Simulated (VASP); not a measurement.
# MoW14 (a cell with a defect) in VASP: a series of runs

Runs on MoW14 (a cell with a defect). Level: PBEsol. Tasks: relaxation of the atoms.

Program: VASP 6.6.1. These are calculated values, not measurements. Logs are shortened: lines on timing, memory, paths and dates and some standing lists are left out, and cuts for length are marked.

## Step 1: The cell of the first run

The cell holds a defect, 15 atoms: a = 6.320 Å, b = 6.320 Å, c = 6.320 Å, α = 90.00°, β = 90.00°, γ = 90.00°.

## Step 2: Relaxation of the atoms, PBEsol

INCAR

```
PREC = Accurate ; ENCUT = 520
EDIFF = 1E-6 ; ISMEAR = -1
SIGMA = 0.15 ; LREAL = Auto
LASPH = True ; NELM = 100
ALGO = Normal ; ISIF = 2
LWAVE = False ; LCHARG = False
GGA = PS ; IBRION = 2
NSW = 80 ; EDIFFG = -0.03
KPAR = 4
```

KPOINTS

```
regular mesh
0
Gamma
  3 3 3
```

POSCAR

```
MoW14
1.0
    6.3200000000      0.0000000000      0.0000000000
    0.0000000000      6.3200000000      0.0000000000
    0.0000000000      0.0000000000      6.3200000000
W Mo
14 1
Direct
    0.0000000000      0.0000000000      0.0000000000
    0.5000000000      0.0000000000      0.0000000000
    0.0000000000      0.0000000000      0.5000000000
    0.5000000000      0.5000000000      0.0000000000
    0.5000000000      0.0000000000      0.5000000000
    0.7500000000      0.2500000000      0.2500000000
    0.0000000000      0.5000000000      0.5000000000
    0.2500000000      0.7500000000      0.2500000000
    0.2500000000      0.2500000000      0.7500000000
    0.5000000000      0.5000000000      0.5000000000
    0.7500000000      0.7500000000      0.2500000000
    0.7500000000      0.2500000000      0.7500000000
    0.2500000000      0.7500000000      0.7500000000
    0.7500000000      0.7500000000      0.7500000000
    0.0000000000      0.5000000000      0.0000000000
```

Potentials or basis: VASP PAW PBE potentials, release 64 (W_sv, Mo_sv).

On the command line:

```console
$ cat potpaw_PBE.64/W_sv/POTCAR potpaw_PBE.64/Mo_sv/POTCAR > POTCAR
$ mpirun -np 4 vasp_std > vasp.out
```

OUTCAR:

```text
PREC = Accurate
   ENCUT = 520
   EDIFF = 1E-6
   ISMEAR = -1
   LREAL = Auto
   LASPH = True
   NELM = 100
   ISIF = 2
   GGA = PS
   IBRION = 2
   NSW = 80
   EDIFFG = -0.03

 ion  position               nearest neighbor table
   1  0.000  0.000  0.000-   6 2.74   8 2.74   9 2.74  11 2.74  12 2.74  13 2.74  14 2.74   3 3.16
                             2 3.16  15 3.16   3 3.16  15 3.16   2 3.16
   2  0.500  0.000  0.000-   6 2.74   8 2.74   9 2.74  11 2.74  12 2.74  13 2.74  14 2.74   4 3.16
                             5 3.16   1 3.16   5 3.16   4 3.16   1 3.16
   3  0.000  0.000  0.500-   6 2.74   8 2.74   9 2.74  11 2.74  12 2.74  13 2.74  14 2.74   5 3.16
                             1 3.16   7 3.16   1 3.16   7 3.16   5 3.16
   4  0.500  0.500  0.000-   6 2.74   8 2.74   9 2.74  11 2.74  12 2.74  13 2.74  14 2.74   2 3.16
                            10 3.16  15 3.16  10 3.16   2 3.16  15 3.16
   5  0.500  0.000  0.500-   6 2.74   8 2.74   9 2.74  11 2.74  12 2.74  13 2.74  14 2.74   2 3.16
                            10 3.16   3 3.16   2 3.16  10 3.16   3 3.16
   6  0.750  0.250  0.250-   1 2.74   2 2.74   3 2.74   4 2.74   5 2.74   7 2.74  10 2.74  15 2.74
                            12 3.16  11 3.16  12 3.16  11 3.16
   7  0.000  0.500  0.500-   6 2.74   8 2.74   9 2.74  11 2.74  12 2.74  13 2.74  14 2.74   3 3.16
                            10 3.16  15 3.16  15 3.16   3 3.16  10 3.16
   8  0.250  0.750  0.250-   1 2.74   2 2.74   3 2.74   4 2.74   5 2.74   7 2.74  10 2.74  15 2.74
                            13 3.16  11 3.16  13 3.16  11 3.16
   9  0.250  0.250  0.750-   1 2.74   2 2.74   3 2.74   4 2.74   5 2.74   7 2.74  10 2.74  15 2.74
                            13 3.16  12 3.16  13 3.16  12 3.16
  10  0.500  0.500  0.500-   6 2.74   8 2.74   9 2.74  11 2.74  12 2.74  13 2.74  14 2.74   5 3.16
                             4 3.16   7 3.16   4 3.16   5 3.16   7 3.16
  11  0.750  0.750  0.250-   1 2.74   2 2.74   3 2.74   4 2.74   5 2.74   7 2.74  10 2.74  15 2.74
                             6 3.16  14 3.16   8 3.16  14 3.16   6 3.16   8 3.16
  12  0.750  0.250  0.750-   1 2.74   2 2.74   3 2.74   4 2.74   5 2.74   7 2.74  10 2.74  15 2.74
                             6 3.16  14 3.16   9 3.16   6 3.16  14 3.16   9 3.16
  13  0.250  0.750  0.750-   1 2.74   2 2.74   3 2.74   4 2.74   5 2.74   7 2.74  10 2.74  15 2.74
                             8 3.16  14 3.16   9 3.16   8 3.16   9 3.16  14 3.16
  14  0.750  0.750  0.750-   1 2.74   2 2.74   3 2.74   4 2.74   5 2.74   7 2.74  10 2.74  15 2.74
                            12 3.16  13 3.16  11 3.16  11 3.16  12 3.16  13 3.16
  15  0.000  0.500  0.000-   6 2.74   8 2.74   9 2.74  11 2.74  12 2.74  13 2.74  14 2.74   4 3.16
                             1 3.16   7 3.16   7 3.16   1 3.16   4 3.16

  LATTYP: Found a simple cubic cell.
 ALAT       =     6.3200000000

  Lattice vectors:

 A1 = (   6.3200000000,   0.0000000000,   0.0000000000)
 A2 = (   0.0000000000,   6.3200000000,   0.0000000000)
 A3 = (   0.0000000000,   0.0000000000,   6.3200000000)

Analysis of symmetry for initial positions (statically):
=====================================================================
 Subroutine PRICEL returns:
 Original cell was already a primitive cell.

 Routine SETGRP: Setting up the symmetry group for a
 simple cubic supercell.

 Subroutine GETGRP returns: Found  6 space group operations
 (whereof  2 operations were pure point group operations)
 out of a pool of 48 trial point group operations.

The static configuration has the point symmetry C_1h.
 The point group associated with its full space group is C_3v.

Analysis of symmetry for dynamics (positions and initial velocities):
=====================================================================
 Subroutine PRICEL returns:
 Original cell was already a primitive cell.

 Routine SETGRP: Setting up the symmetry group for a
 simple cubic supercell.

 Subroutine GETGRP returns: Found  6 space group operations
 (whereof  2 operations were pure point group operations)
 out of a pool of 48 trial point group operations.

The dynamic configuration has the point symmetry C_1h.
 The point group associated with its full space group is C_3v.

[... 155 lines left out ...]

------------------------ aborting loop because EDIFF is reached ----------------------------------------

  FORCE on cell =-STRESS in cart. coord.  units (eV):
  Direction    XX          YY          ZZ          XY          YZ          ZX
  --------------------------------------------------------------------------------------
  -------------------------------------------------------------------------------------
  Total      -11.6902940    -11.6902940    -11.6902940     -0.0270721     -0.0270721      0.0270721
  in kB      -74.1967328    -74.1967328    -74.1967328     -0.1718229     -0.1718229      0.1718229
  external PRESSURE =     -74.1967328 kB  Pullay stress =       0.0000000 kB

 VOLUME and BASIS-vectors are now :
 -----------------------------------------------------------------------------
  energy-cutoff  :      520.00
  volume of cell :      252.44
      direct lattice vectors                 reciprocal lattice vectors
     6.320000000  0.000000000  0.000000000     0.158227848  0.000000000  0.000000000
     0.000000000  6.320000000  0.000000000     0.000000000  0.158227848  0.000000000
     0.000000000  0.000000000  6.320000000     0.000000000  0.000000000  0.158227848

 POSITION                                       TOTAL-FORCE (eV/Angst)
 -----------------------------------------------------------------------------------
      0.00000      0.00000      0.00000         0.247918      0.253615      0.247918
      3.16000      0.00000      0.00000        -0.285164      0.285164      0.270181
      0.00000      0.00000      3.16000         0.270181      0.285164     -0.285164
      3.16000      3.16000      0.00000        -0.253615     -0.247918      0.247918
      3.16000      0.00000      3.16000        -0.284512      0.284512     -0.284512
      4.74000      1.58000      1.58000         0.008929      0.018012     -0.018012
      0.00000      3.16000      3.16000         0.247918     -0.247918     -0.253615
      1.58000      4.74000      1.58000        -0.018012     -0.008929     -0.018012
      1.58000      1.58000      4.74000        -0.018012      0.018012      0.008929
      3.16000      3.16000      3.16000        -0.285164     -0.270181     -0.285164
      4.74000      4.74000      1.58000         0.038867     -0.038867     -0.016172
      4.74000      1.58000      4.74000         0.038867      0.016172      0.038867
      1.58000      4.74000      4.74000        -0.016172     -0.038867      0.038867
      4.74000      4.74000      4.74000         0.058763     -0.058763      0.058763
      0.00000      3.16000      0.00000         0.249208     -0.249208      0.249208
 -----------------------------------------------------------------------------------
    total drift:                                0.000081     -0.000081      0.000081

  FREE ENERGIE OF THE ION-ELECTRON SYSTEM (eV)
  ---------------------------------------------------
  free  energy   TOTEN  =      -201.6235547177 eV

  energy  without entropy=     -200.8996459286  energy(sigma->0) =     -201.26160032

--------------------------------------- Ionic step        2  -------------------------------------------

 number of electron     210.0000003 magnetization

 Free energy of the ion-electron system (eV)
  ---------------------------------------------------
  ext. energy  EPLUGINS =         0.00000000
  ---------------------------------------------------
  free energy    TOTEN  =      -201.66452329 eV

  energy without entropy =     -200.93057020  energy(sigma->0) =     -201.29754675

 E-fermi :  10.1451     XC(G=0): -13.3228

 val. band max:       10.1267809177   @ k =   0.3333   0.0000   0.3333
 cond. band min:      10.2265614489   @ k =   0.3333   0.3333   0.3333
 fundamental gap:      0.0997805312
 Fermi energy:        10.1450552637

 k-point     1 :       0.0000    0.0000    0.0000
  band No.  band energies     occupation
      1     -63.7176      2.00000
      2     -63.6401      2.00000
      3     -63.6401      2.00000
      4     -63.6314      2.00000
      5     -63.6285      2.00000
      6     -63.6285      2.00000
[... 709 lines left out ...]
    116      12.3900      0.00000
    117      12.3900      0.00000
 [bands above 117 left out]

------------------------ aborting loop because EDIFF is reached ----------------------------------------

  FORCE on cell =-STRESS in cart. coord.  units (eV):
  Direction    XX          YY          ZZ          XY          YZ          ZX
  --------------------------------------------------------------------------------------
  -------------------------------------------------------------------------------------
  Total      -12.6270252    -12.6270252    -12.6270252     -0.0432382     -0.0432382      0.0432382
  in kB      -80.1420404    -80.1420404    -80.1420404     -0.2744271     -0.2744271      0.2744271
  external PRESSURE =     -80.1420404 kB  Pullay stress =       0.0000000 kB

 VOLUME and BASIS-vectors are now :
 -----------------------------------------------------------------------------
  energy-cutoff  :      520.00
  volume of cell :      252.44
      direct lattice vectors                 reciprocal lattice vectors
     6.320000000  0.000000000  0.000000000     0.158227848  0.000000000  0.000000000
     0.000000000  6.320000000  0.000000000     0.000000000  0.158227848  0.000000000
     0.000000000  0.000000000  6.320000000     0.000000000  0.000000000  0.158227848

 POSITION                                       TOTAL-FORCE (eV/Angst)
 -----------------------------------------------------------------------------------
      0.01196      0.01224      0.01196        -0.003692     -0.007784     -0.003692
      3.14624      0.01376      0.01303        -0.005704      0.005704     -0.002242
      0.01303      0.01376      3.14624        -0.002242      0.005704     -0.005704
      3.14776      3.14804      0.01196         0.007784      0.003692     -0.003692
      3.14627      0.01373      3.14627         0.007220     -0.007220      0.007220
      4.74043      1.58087      1.57913        -0.008426     -0.004149      0.004149
      0.01196      3.14804      3.14776        -0.003692      0.003692      0.007784
      1.57913      4.73957      1.57913         0.004149      0.008426      0.004149
      1.57913      1.58087      4.74043         0.004149     -0.004149     -0.008426
      3.14624      3.14697      3.14624        -0.005704      0.002242     -0.005704
      4.74188      4.73812      1.57922        -0.006586      0.006586      0.014567
      4.74188      1.58078      4.74188        -0.006586     -0.014567     -0.006586
      1.57922      4.73812      4.74188         0.014567      0.006586     -0.006586
      4.74283      4.73717      4.74283        -0.012409      0.012409     -0.012409
      0.01202      3.14798      0.01202         0.017174     -0.017174      0.017174
 -----------------------------------------------------------------------------------
    total drift:                                0.000008     -0.000008      0.000008

  FREE ENERGIE OF THE ION-ELECTRON SYSTEM (eV)
  ---------------------------------------------------
  free  energy   TOTEN  =      -201.6645232941 eV

  energy  without entropy=     -200.9305702045  energy(sigma->0) =     -201.29754675

 reached required accuracy - stopping structural energy minimisation
```

Wall time 3 min (4 MPI ranks of Intel Xeon Platinum 8488C (Sapphire Rapids), shared host); peak memory 0.41 GiB.

Results:

- Free energy: -201.6645 eV
- Energy gained by relaxing: 2.7 meV/atom
- Ionic steps: 2
- Pressure after relaxing: -8.0 GPa
- Largest force after relaxing: 0.030 eV/Å
- Band gap on the k mesh: zero (filled and empty bands touch)

Forces in eV/Å, atoms in the order of the input:
```
W   -0.004 -0.008 -0.004
W   -0.006  0.006 -0.002
W   -0.002  0.006 -0.006
W    0.008  0.004 -0.004
W    0.007 -0.007  0.007
W   -0.008 -0.004  0.004
W   -0.004  0.004  0.008
W    0.004  0.008  0.004
W    0.004 -0.004 -0.008
W   -0.006  0.002 -0.006
W   -0.007  0.007  0.015
W   -0.007 -0.015 -0.007
W    0.015  0.007 -0.007
W   -0.012  0.012 -0.012
Mo   0.017 -0.017  0.017
```

The path:
| step | energy change (eV) | largest force (eV/Å) | pressure (GPa) |
| --- | --- | --- | --- |
| 1 | 0.0000 | 0.4928 | -7.42 |
| 2 | -0.0410 | 0.0297 | -8.01 |

Final structure:
```
W Mo
1.0
     6.32000    0.00000    0.00000
     0.00000    6.32000    0.00000
     0.00000    0.00000    6.32000
W Mo
14 1
Direct
  0.00189 0.00194 0.00189
  0.49782 0.00218 0.00206
  0.00206 0.00218 0.49782
  0.49806 0.49811 0.00189
  0.49783 0.00217 0.49783
  0.75007 0.25014 0.24986
  0.00189 0.49811 0.49806
  0.24986 0.74993 0.24986
  0.24986 0.25014 0.75007
  0.49782 0.49794 0.49782
  0.75030 0.74970 0.24988
  0.75030 0.25012 0.75030
  0.24988 0.74970 0.75030
  0.75045 0.74955 0.75045
  0.00190 0.49810 0.00190
```

Levels at points of the mesh, in eV from the Fermi level:
```
           k point  band 103  band 104  band 105  band 106  band 107  band 108
(0.00, 0.00, 0.00)     -0.12     -0.06     -0.06      1.02      1.02      1.04
```

Caveat: the PAW data sets were made with another functional, which shifts forces and pressure a little; spin-orbit coupling is left out, which moves the levels of the heavy elements.

(Part 1 of 2 ends here.)

The gap in the log of VASP goes by the Fermi energy; the results here count the filled bands.